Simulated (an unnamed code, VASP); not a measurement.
**PbO in VASP and in the unnamed code**

File INCAR:

```
SYSTEM = PbO
ALGO = Normal
DIPOL = 0.5 0.5 0.500
EDIFF = 1E-7
EDIFFG = -0.02
ENCUT = 520
GGA = PS
IBRION = 2
IDIPOL = 3
ISIF = 2
ISMEAR = 0
KPAR = 4
LASPH = .True.
LCHARG = .False.
LDIPOL = .True.
LREAL = .False.
LWAVE = .False.
NELM = 100
NSW = 80
PREC = Accurate
SIGMA = 0.05
```

File KPOINTS:

```
k-points
0
Gamma
  7 7 1
  0 0 0
```

POSCAR

```
PbO
1.0
    3.9878519637      0.0000000000      0.0000000000
    0.0000000000      3.9878519637      0.0000000000
    0.0000000000      0.0000000000     27.5221297531
Pb O
6 6
Direct
    0.5000000000      0.0000000000      0.2725079806
    0.0000000000      0.5000000000      0.3585712334
    0.5000000000      0.0000000000      0.4569683736
    0.0000000000      0.5000000000      0.5430316264
    0.5000000000      0.0000000000      0.6414287666
    0.0000000000      0.5000000000      0.7274920194
    0.0000000000      0.0000000000      0.3155396070
    0.5000000000      0.5000000000      0.3155396070
    0.0000000000      0.0000000000      0.5000000000
    0.5000000000      0.5000000000      0.5000000000
    0.0000000000      0.0000000000      0.6844603930
    0.5000000000      0.5000000000      0.6844603930
```

Input for the unnamed code:

```yaml
crystal:
  lattice:
    - [3.9878519637, 0.0, 0.0]
    - [0.0, 3.9878519637, 0.0]
    - [0.0, 0.0, 27.5221297531]
  atoms:
    - { symbol: Pb, position: [0.5, 0.0, 0.2725079806] }
    - { symbol: O, position: [0.0, 0.0, 0.315539607] }
    - { symbol: O, position: [0.5, 0.5, 0.315539607] }
    - { symbol: Pb, position: [0.0, 0.5, 0.3585712334] }
    - { symbol: Pb, position: [0.5, 0.0, 0.4569683736] }
    - { symbol: O, position: [0.0, 0.0, 0.5] }
    - { symbol: O, position: [0.5, 0.5, 0.5] }
    - { symbol: Pb, position: [0.0, 0.5, 0.5430316264] }
    - { symbol: Pb, position: [0.5, 0.0, 0.6414287666] }
    - { symbol: O, position: [0.0, 0.0, 0.684460393] }
    - { symbol: O, position: [0.5, 0.5, 0.684460393] }
    - { symbol: Pb, position: [0.0, 0.5, 0.7274920194] }
basis:
  ecutwfc: 420
kpoints:
  mp_grid: { grid: [7, 7, 1] }
hamiltonian:
  xc: pbesol
scf:
  occupations: { method: gaussian, width: 0.05 }
output:
  forces: true
  eigenvalues: true
relax:
  adjacent_minimum: "off"
  f_tol: 0.02
  max_steps: 60
efield:
  axis: 3
  dipole_correction: true
```

Alike in both runs: task relaxation of the atoms; functional PBEsol; k mesh 7 × 7 × 1; occupations gaussian, width 0.05 eV; no spin polarisation.

|  | VASP | unnamed code |
| --- | --- | --- |
| version | VASP 6.6.1 | unnamed code |
| potentials or method | VASP PAW PBE potentials, release 64 (Pb_d, O) | scalar-relativistic, plane waves, PAW |
| plane-wave cutoff (eV) | 520 | 420 |
| valence electrons in the cell | 120 | 120 |

|  | VASP | unnamed code | unnamed code less VASP |
| --- | --- | --- | --- |
| gap on the k mesh at the Fermi level, each at its own relaxed structure (eV) | 1.85 | 1.85 | +0.005 |

VASP's potentials were made for PBE, not for PBEsol.

Neither program's run includes spin-orbit coupling.
